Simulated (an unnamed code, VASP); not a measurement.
## CsCl: VASP beside the unnamed code

```
Cs Cl
1.0
     3.96923    0.00000    0.00000
     0.00000    3.96923    0.00000
     0.00000    0.00000    3.96923
Cs Cl
1 1
Direct
  0.99748 0.99748 0.99748
  0.50000 0.50000 0.50000
```

Change from the starting cell: atom 1 moved by [-0.01, -0.01, -0.01] A.

Alike in both runs: task single point; functional LDA; k mesh 6 × 6 × 6; non-collinear spin, spin-orbit coupling.

|  | VASP | unnamed code |
| --- | --- | --- |
| version | VASP 6.6.1 | unnamed code |
| potentials or method | VASP PAW LDA potentials, release 64 (Cs_sv, Cl), cutoff 500 eV | all-electron LAPW |
| occupations | gaussian, width 0.01 eV | fixed |

|  | VASP | unnamed code | unnamed code less VASP |
| --- | --- | --- | --- |
| pressure (GPa) | 0.1 | 0.0 | -0.09 |
| rms of the force components (eV/Å) | 0.013 | 0.013 | -0.0003 |

LDA's correlation is that of Perdew and Zunger in VASP and of Perdew and Wang (1992) in the unnamed code. Atom by atom the forces differ by 0.000 eV/Å (rms over components). The unnamed code ran all-electron here, and VASP with PAW potentials.

Cost of the runs:

- unnamed code: 58 s of wall time on 1 thread of an Intel Xeon Platinum 8259CL (Skylake/Cascade Lake), started by `dft run input.yaml --threads 1 --pin off --max-ram 3072MiB --backend cpu --events-out ev --progress --plain --runs-dir out`.

Each run was timed once on a host shared with other jobs, which can slow it. A run may also have computed things that aren't shown. The unnamed code was a development build. These times show the scale of the cost.
